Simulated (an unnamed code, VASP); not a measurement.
# Y2Si2F: VASP beside the unnamed code

```
Y Si F
1.0
     3.65172    0.00000    0.00000
     0.00000    3.65172    0.00000
     0.00000    0.00000    7.84851
Y Si F
2 2 1
Direct
  0.50000 0.50000 0.22788
  0.50000 0.50000 0.77212
  0.00000 0.50000 0.50000
  0.50000 0.00000 0.50000
  0.00000 0.00000 0.00000
```

Change from the starting cell: species swapped into the CeMg2Si2 type (P4/mmm, No. 123).

Alike in both runs: functional PBE; k mesh 10 × 10 × 6; occupations gaussian, width 0.1 eV; no spin polarisation.

The unnamed code relaxed the structure, and its values are those at the end. VASP's run is a single point on that final structure, the one shown.

|  | VASP | unnamed code |
| --- | --- | --- |
| version | VASP 6.6.1 | unnamed code |
| potentials or method | VASP PAW PBE potentials, release 64 (Y_sv, Si, F) | scalar-relativistic, plane waves, PAW |
| plane-wave cutoff (eV) | 520 | 420 |
| valence electrons in the cell | 37 | 37 |

```csv
,VASP,unnamed code,unnamed code less VASP
gap on the k mesh at the Fermi level (eV),none,none,-
pressure (GPa),-0.1,0.0,+0.12
```

A gap of «none» marks a metal or a gap that the smearing closes.

How long it took:

|  | VASP | unnamed code |
| --- | --- | --- |
| wall time | not given | 39 s |
| run on | 1 core | 1 thread |
| processor | AMD EPYC 7R13 (Zen 3) | AMD EPYC 9R45 (Zen 5) |
| launch command | `mpirun -np 1 vasp_std > vasp.out` | `dft run input.yaml --threads 1 --pin off --max-ram 2560MiB --backend cpu --events-out ev --progress --plain --runs-dir out` |

Each run was timed once on a shared host, so it is rough. The unnamed code's time covers its whole relaxation, of 7 steps. The unnamed code was a development build.
